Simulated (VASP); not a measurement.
Runs of VASP 6.6.1 on Mn. The structure is that of space group P6/mmm (No. 191), or close to it. The cells are those of the table. 

```csv
cell,k mesh,gap on the mesh (eV),pressure (GPa)
"a = 3.881, b = 3.881, c = 2.433 Å, angles 90.0, 90.0, 120.0°, 3 atoms",10 × 10 × 14,none,11.6
"a = 4.036, b = 4.036, c = 2.530 Å, angles 90.0, 90.0, 120.0°, 3 atoms",10 × 10 × 14,none,-16.5
"a = 4.085, b = 4.085, c = 2.561 Å, angles 90.0, 90.0, 120.0°, 3 atoms",10 × 10 × 14,none,(a)
"a = 3.826, b = 3.826, c = 2.398 Å, angles 90.0, 90.0, 120.0°, 3 atoms",10 × 10 × 14,none,25.9
"a = 3.770, b = 3.770, c = 2.363 Å, angles 90.0, 90.0, 120.0°, 3 atoms",10 × 10 × 14,none,(b)
"a = 3.986, b = 3.986, c = 2.498 Å, angles 90.0, 90.0, 120.0°, 3 atoms",10 × 10 × 14,none,-9.1
"a = 3.934, b = 3.934, c = 2.466 Å, angles 90.0, 90.0, 120.0°, 3 atoms",12 × 12 × 17,none,0.1
"a = 3.934, b = 3.934, c = 2.466 Å, angles 90.0, 90.0, 120.0°, 3 atoms",10 × 10 × 14,none,0.1
```

Alike in all rows: task single point; level RPBE; potentials or basis VASP PAW PBE potentials, release 64 (Mn_pv); no spin polarisation; cutoff (eV) 520; smearing fermi-dirac 0.1 eV.

Problem. Estimate the missing entries.

Solution. (a) -22.4; (b) 43.8.

Caveats: the PAW data sets were made with another functional, which shifts forces and pressure a little; the run has no spin polarisation.

A gap of «none» marks levels without a gap at the run's occupations.

Time and hardware: 8 timed runs behind this (RPBE single point; inputs of 3 atoms) took 47 s to 2.2 min of wall time each (median 1.7 min), on one MPI rank of Intel Xeon 6975P-C. Launch command: `mpirun -np 1 vasp_std > vasp.out`. The hosts were shared with other jobs.
